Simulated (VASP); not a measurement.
# V3MoSe8 (P-3m1) in VASP: single point with PBE

Aim: the single point of V3MoSe8 with PBE.

Everything below comes from runs of VASP 6.6.1. Logs are shortened: lines on timing, memory, paths and dates and some standing lists are left out, and cuts for length are marked.

### 1 The cell of the first run

Symmetry: P-3m1, No. 164, trigonal system. The conventional cell has a = 3.335 Å, b = 3.335 Å, c = 28.262 Å, α = 90.00°, β = 90.00°, γ = 120.00°. Within 3.4 Å of V (site symmetry 3m) lie 6 Se at 2.49 Å and 6 V at 3.33 Å. Within 3.4 Å of V (site symmetry -3m) lie 6 Se at 2.49 Å and 6 V at 3.33 Å. Within 3.4 Å of Mo (site symmetry -3m) lie 6 Se at 2.56 Å and 6 Mo at 3.33 Å. Se (site symmetry 3m) has 3 V at 2.49 Å and 6 Se at 3.33 Å within 3.4 Å. Se (site symmetry 3m) has 3 V at 2.49 Å and 6 Se at 3.33 Å within 3.4 Å. Se (site symmetry 3m) has 3 V at 2.49 Å and 6 Se at 3.33 Å within 3.4 Å. Se (site symmetry 3m) has 3 Mo at 2.56 Å and 6 Se at 3.33 Å within 3.4 Å.

### 2 Single point, PBE, collinear spin, ferromagnetic start

File INCAR:

```
PREC = Accurate
ENCUT = 520
EDIFF = 1E-6
ISMEAR = 0
SIGMA = 0.1
LREAL = F
LASPH = T
NELM = 150
ALGO = Normal
ISIF = 2
LWAVE = F
LCHARG = F
ISPIN = 2
MAGMOM = 0.69 0.69 0.69 0 0 0 0 0 0 0 0 0
LORBIT = 11
LMAXMIX = 4
GGA = PE
NBANDS = 66
```

File KPOINTS:

```
regular mesh
0
Gamma
  6 6 1
```

File POSCAR:

```
V3MoSe8
1.0
    3.3346734000      0.0000000000      0.0000000000
   -1.6673367000      2.8879119000      0.0000000000
    0.0000000000      0.0000000000     28.2620298000
V Mo Se
3 1 8
Direct
    0.0000000000      0.0000000000      0.7510920000
    0.0000000000      0.0000000000      0.0000000000
    0.0000000000      0.0000000000      0.2489080000
    0.0000000000      0.0000000000      0.5000000000
    0.3333333000      0.6666667000      0.8069550000
    0.3333333000      0.6666667000      0.0558850000
    0.3333333000      0.6666667000      0.3047970000
    0.3333333000      0.6666667000      0.5599610000
    0.6666667000      0.3333333000      0.9441150000
    0.6666667000      0.3333333000      0.1930450000
    0.6666667000      0.3333333000      0.4400390000
    0.6666667000      0.3333333000      0.6952030000
```

Potentials or basis: VASP PAW PBE potentials, release 64 (V_sv, Mo_sv, Se).

Launch:

```sh
$ cat potpaw_PBE.64/V_sv/POTCAR potpaw_PBE.64/Mo_sv/POTCAR potpaw_PBE.64/Se/POTCAR > POTCAR
$ mpirun -np 1 vasp_std > vasp.out
```

OUTCAR:

```text
PREC = Accurate
   ENCUT = 520
   EDIFF = 1E-6
   ISMEAR = 0
   LREAL = F
   LASPH = T
   NELM = 150
   ISIF = 2
   ISPIN = 2
   LORBIT = 11
   GGA = PE

 ion  position               nearest neighbor table
   1  0.000  0.000  0.751-   5 2.49   5 2.49   5 2.49  12 2.49  12 2.49  12 2.49
   2  0.000  0.000  0.000-   6 2.49   9 2.49   9 2.49   6 2.49   9 2.49   6 2.49
   3  0.000  0.000  0.249-  10 2.49  10 2.49  10 2.49   7 2.49   7 2.49   7 2.49
   4  0.000  0.000  0.500-   8 2.56  11 2.56  11 2.56   8 2.56  11 2.56   8 2.56
   5  0.333  0.667  0.807-   1 2.49   1 2.49   1 2.49
   6  0.333  0.667  0.056-   2 2.49   2 2.49   2 2.49
   7  0.333  0.667  0.305-   3 2.49   3 2.49   3 2.49
   8  0.333  0.667  0.560-   4 2.56   4 2.56   4 2.56
   9  0.667  0.333  0.944-   2 2.49   2 2.49   2 2.49
  10  0.667  0.333  0.193-   3 2.49   3 2.49   3 2.49
  11  0.667  0.333  0.440-   4 2.56   4 2.56   4 2.56
  12  0.667  0.333  0.695-   1 2.49   1 2.49   1 2.49

  LATTYP: Found a hexagonal cell.
 ALAT       =     3.3346734000
 C/A-ratio  =     8.4752017394

  Lattice vectors:

 A1 = (   3.3346734000,   0.0000000000,   0.0000000000)
 A2 = (  -1.6673367000,   2.8879119000,   0.0000000000)
 A3 = (   0.0000000000,   0.0000000000,  28.2620298000)

Analysis of symmetry for initial positions (statically):
=====================================================================
 Subroutine PRICEL returns:
 Original cell was already a primitive cell.

 Routine SETGRP: Setting up the symmetry group for a
 hexagonal supercell.

 Subroutine GETGRP returns: Found 12 space group operations
 (whereof 12 operations were pure point group operations)
 out of a pool of 24 trial point group operations.

The static configuration has the point symmetry D_3d.

Analysis of symmetry for dynamics (positions and initial velocities):
=====================================================================
 Subroutine PRICEL returns:
 Original cell was already a primitive cell.

 Routine SETGRP: Setting up the symmetry group for a
 hexagonal supercell.

 Subroutine GETGRP returns: Found 12 space group operations
 (whereof 12 operations were pure point group operations)
 out of a pool of 24 trial point group operations.

The dynamic configuration has the point symmetry D_3d.

Analysis of structural, dynamic, and magnetic symmetry:
=====================================================================
 Subroutine PRICEL returns:
 Original cell was already a primitive cell.

 Routine SETGRP: Setting up the symmetry group for a
 hexagonal supercell.

 Subroutine GETGRP returns: Found 12 space group operations
 (whereof 12 operations were pure point group operations)
 out of a pool of 24 trial point group operations.

The overall configuration has the point symmetry D_3d.

 Subroutine INISYM returns: Found 12 space group operations
 (whereof 12 operations are pure point group operations),
 and found     1 'primitive' translations

----------------------------------------------------------------------------------------

                                     Primitive cell

  volume of cell :     272.1702

  direct lattice vectors                    reciprocal lattice vectors
     3.334673400  0.000000000  0.000000000     0.299879442  0.173135475  0.000000000
    -1.667336700  2.887911900  0.000000000     0.000000000  0.346270951  0.000000000
     0.000000000  0.000000000 28.262029800     0.000000000  0.000000000  0.035383163

  length of vectors
     3.334673400  3.334673419 28.262029800     0.346270953  0.346270951  0.035383163

  position of ions in fractional coordinates (direct lattice)
     0.000000000  0.000000000  0.751092000
     0.000000000  0.000000000  0.000000000
     0.000000000  0.000000000  0.248908000
     0.000000000  0.000000000  0.500000000
     0.333333300  0.666666700  0.806955000
     0.333333300  0.666666700  0.055885000
     0.333333300  0.666666700  0.304797000
     0.333333300  0.666666700  0.559961000
     0.666666700  0.333333300  0.944115000
     0.666666700  0.333333300  0.193045000
     0.666666700  0.333333300  0.440039000
     0.666666700  0.333333300  0.695203000

[... 58 lines left out ...]
 SYSTEM =  unknown system
   PREC   = accura    normal or accurate (medium, high low for compatibility)
   ISTART =      0    job   : 0-new  1-cont  2-samecut
   ICHARG =      2    charge: 1-file 2-atom 10-const
   ISPIN  =      2    spin polarized calculation?
   LNONCOLLINEAR =      F non collinear calculations
   LSORBIT =      F    spin-orbit coupling
   LASPH  =      T    aspherical Exc in radial PAW
   ENCUT  =  520.0 eV  38.22 Ry    6.18 a.u.   6.20  6.20 52.55*2*pi/ulx,y,z
   NELM   =    150;   NELMIN=  2; NELMDL= -5     # of ELM steps
   EDIFF  = 0.1E-05   stopping-criterion for ELM
   LREAL  =      F    real-space projection
[... 7 lines left out ...]
   TEBEG  =    0.0;   TEEND  =   0.0 temperature during run
   PSTRESS=    0.0 pullay stress
   NELECT =     101.0000    total number of electrons
   NUPDOWN=      -1.0000    fix difference up-down
   EMIN   =  10.00;   EMAX   =-10.00  energy-range for DOS
   EFERMI =   0.00;   METHOD = LEGACY
   ISMEAR =     0;   SIGMA  =   0.10  broadening in eV -4-tet -1-fermi 0-gaus
   EFERMI_NEDOS =   21; number of points for ismear=-14 and -15
   IALGO  =     38    algorithm
   IMIX   =      4    mixing-type and parameters
     AMIX     =   0.40;   BMIX     =  1.00
     AMIX_MAG =   1.60;   BMIX_MAG =  1.00
  volume/ion in A,a.u.               =      22.68       153.06
  Fermi-wavevector in a.u.,A,eV,Ry     =   1.176436  2.223142 18.830496  1.384002
  Thomas-Fermi vector in A             =   2.312800
   LORBIT       =     11    0 simple, 1 ext, 2 COOP (PROOUT), +10 PAW based schemes
   GGA     = PE    functional components
   LHFCALC =     F    Hartree Fock is set to
   AEXX    =    0.0000 exact exchange contribution
   IVDW    =     0    specifies the selected vdW correction
   LEPSILON=     F    determine dielectric tensor
   LRPA    =     F    only Hartree local field effects (RPA)
 spin polarized calculation
 Gauss-broadening in eV      SIGMA  =   0.10
  energy-cutoff  :      520.00
  volume of cell :      272.17
 maximum number of plane-waves:      7352
 NGX is ok and might be reduce to    28

 number of electron     101.0000013 magnetization       1.8319826

 Free energy of the ion-electron system (eV)
  ---------------------------------------------------
  ext. energy  EPLUGINS =         0.00000000
  ---------------------------------------------------
  free energy    TOTEN  =       -73.64368967 eV

  energy without entropy =      -73.61157072  energy(sigma->0) =      -73.62763019

 E-fermi :   4.5481     XC(G=0):  -9.6399

 val. band max:        4.5241604160   @ k =   0.3333   0.1667   0.0000
 cond. band min:       4.5705445490   @ k =   0.3333   0.1667   0.0000
 fundamental gap:      0.0463841330
 Fermi energy:         4.5480975912

 spin component 1

 k-point     1 :       0.0000    0.0000    0.0000
  band No.  band energies     occupation
      1     -60.4761      1.00000
      2     -60.4761      1.00000
      3     -60.4726      1.00000
      4     -57.1910      1.00000
      5     -34.3127      1.00000
      6     -34.3127      1.00000
[... 444 lines left out ...]
     61       6.7188      0.00000
     62       6.7188      0.00000
 Fermi energy:         4.5480975912

 spin component 2

 k-point     1 :       0.0000    0.0000    0.0000
  band No.  band energies     occupation
      1     -59.8201      1.00000
      2     -59.8154      1.00000
      3     -59.8154      1.00000
      4     -57.1915      1.00000
      5     -33.6841      1.00000
      6     -33.6841      1.00000
[... 444 lines left out ...]
     61       6.9635      0.00000
     62       6.9635      0.00000
 [bands above 62 left out]

------------------------ aborting loop because EDIFF is reached ----------------------------------------

  FORCE on cell =-STRESS in cart. coord.  units (eV):
  Direction    XX          YY          ZZ          XY          YZ          ZX
  --------------------------------------------------------------------------------------
  -------------------------------------------------------------------------------------
  Total       -0.1423438     -0.1423438      0.6902331     -0.0000000      0.0000000     -0.0000000
  in kB       -0.8379318     -0.8379318      4.0631773     -0.0000000      0.0000000     -0.0000000
  external PRESSURE =       0.7957713 kB  Pullay stress =       0.0000000 kB

 VOLUME and BASIS-vectors are now :
 -----------------------------------------------------------------------------
  energy-cutoff  :      520.00
  volume of cell :      272.17
      direct lattice vectors                 reciprocal lattice vectors
     3.334673400  0.000000000  0.000000000     0.299879442  0.173135475  0.000000000
    -1.667336700  2.887911900  0.000000000     0.000000000  0.346270951  0.000000000
     0.000000000  0.000000000 28.262029800     0.000000000  0.000000000  0.035383163

 POSITION                                       TOTAL-FORCE (eV/Angst)
 -----------------------------------------------------------------------------------
      0.00000      0.00000     21.22738         0.000000      0.000000     -0.009190
      0.00000      0.00000      0.00000         0.000000      0.000000     -0.000000
      0.00000      0.00000      7.03465         0.000000     -0.000000      0.009190
      0.00000      0.00000     14.13101         0.000000      0.000000     -0.000000
     -0.00000      1.92527     22.80619        -0.000000      0.000000      0.047019
     -0.00000      1.92527      1.57942         0.000000     -0.000000      0.040754
     -0.00000      1.92527      8.61418         0.000000     -0.000000      0.036413
     -0.00000      1.92527     15.82563        -0.000000     -0.000000      0.061722
      1.66734      0.96264     26.68261        -0.000000      0.000000     -0.040754
      1.66734      0.96264      5.45584         0.000000     -0.000000     -0.047019
      1.66734      0.96264     12.43640         0.000000      0.000000     -0.061722
      1.66734      0.96264     19.64785        -0.000000      0.000000     -0.036413
 -----------------------------------------------------------------------------------
    total drift:                                0.000000      0.000000      0.000000

  FREE ENERGIE OF THE ION-ELECTRON SYSTEM (eV)
  ---------------------------------------------------
  free  energy   TOTEN  =       -73.6436896674 eV

  energy  without entropy=      -73.6115707169  energy(sigma->0) =      -73.62763019

 total charge

# of ion       s       p       d       tot
------------------------------------------
    1        2.238   6.212   3.025  11.475
    2        2.239   6.212   3.024  11.475
    3        2.238   6.212   3.025  11.475
    4        2.267   6.172   3.876  12.315
    5        1.481   2.317   0.049   3.846
    6        1.481   2.317   0.049   3.846
    7        1.480   2.321   0.048   3.849
    8        1.482   2.289   0.060   3.831
    9        1.481   2.317   0.049   3.846
   10        1.481   2.317   0.049   3.846
   11        1.482   2.289   0.060   3.831
   12        1.480   2.321   0.048   3.849
--------------------------------------------------
tot         20.830  43.294  13.360  77.485

 magnetization (x)

# of ion       s       p       d       tot
------------------------------------------
    1        0.008   0.005   0.645   0.659
    2        0.008   0.005   0.637   0.650
    3        0.008   0.005   0.645   0.659
    4        0.000  -0.000  -0.001  -0.000
    5       -0.001  -0.045   0.003  -0.043
    6       -0.001  -0.046   0.003  -0.044
    7       -0.002  -0.046   0.003  -0.044
    8        0.000  -0.001   0.000  -0.001
    9       -0.001  -0.046   0.003  -0.044
   10       -0.001  -0.045   0.003  -0.043
   11        0.000  -0.001   0.000  -0.001
   12       -0.002  -0.046   0.003  -0.044
--------------------------------------------------
tot          0.017  -0.263   1.947   1.701
```

Wall time 29 min (1 thread of Intel Xeon (Emerald Rapids), shared host); peak memory 0.66 GiB.

Results:

* Free energy: -73.6437 eV
* Pressure: 0.1 GPa
* Largest force: 0.062 eV/Å
* Net moment: 1.83 μB per cell
* Site moments: V +0.66, +0.65 (each value once); Mo -0.00; Se -0.04, -0.00 (each value once) μB
* Valence electrons inside the program's atomic spheres: V 11.47; Mo 12.31; Se 3.85, 3.83 (each value once)

Forces in eV/Å, atoms in the order of the input:
```
V    0.000  0.000 -0.009
V    0.000  0.000  0.000
V    0.000  0.000  0.009
Mo   0.000  0.000  0.000
Se   0.000  0.000  0.047
Se   0.000  0.000  0.041
Se   0.000  0.000  0.036
Se   0.000  0.000  0.062
Se   0.000  0.000 -0.041
Se   0.000  0.000 -0.047
Se   0.000  0.000 -0.062
Se   0.000  0.000 -0.036
```

Stress tensor (GPa, compression positive):
```
-0.08  0.00  0.00
 0.00 -0.08  0.00
 0.00  0.00  0.41
```

Levels at points of the mesh, in eV from the Fermi level:
Spin up:
```csv
k point,band 48,band 49,band 50,band 51,band 52,band 53,band 54,band 55,band 56,band 57
"(0.00, 0.00, 0.00)",-0.39,-0.39,-0.34,-0.19,-0.08,0.26,0.26,0.90,0.90,0.90
"(0.50, 0.00, 0.00)",-0.99,-0.96,-0.95,-0.94,-0.92,0.49,0.49,0.49,0.74,0.93
```
Spin down:
| k point | band 46 | band 47 | band 48 | band 49 | band 50 | band 51 | band 52 | band 53 |
| --- | --- | --- | --- | --- | --- | --- | --- | --- |
| (0.00, 0.00, 0.00) | 0.26 | 0.27 | 0.27 | 0.27 | 0.27 | 0.27 | 0.27 | 0.44 |
| (0.50, 0.00, 0.00) | -1.31 | -0.99 | -0.98 | -0.95 | -0.49 | -0.44 | -0.40 | 0.74 |

Caveat: the k points lie up to 0.36 Å⁻¹ apart; this functional lacks dispersion, which binds layers or chains, so the pressure and a relaxed spacing across them are unreliable.
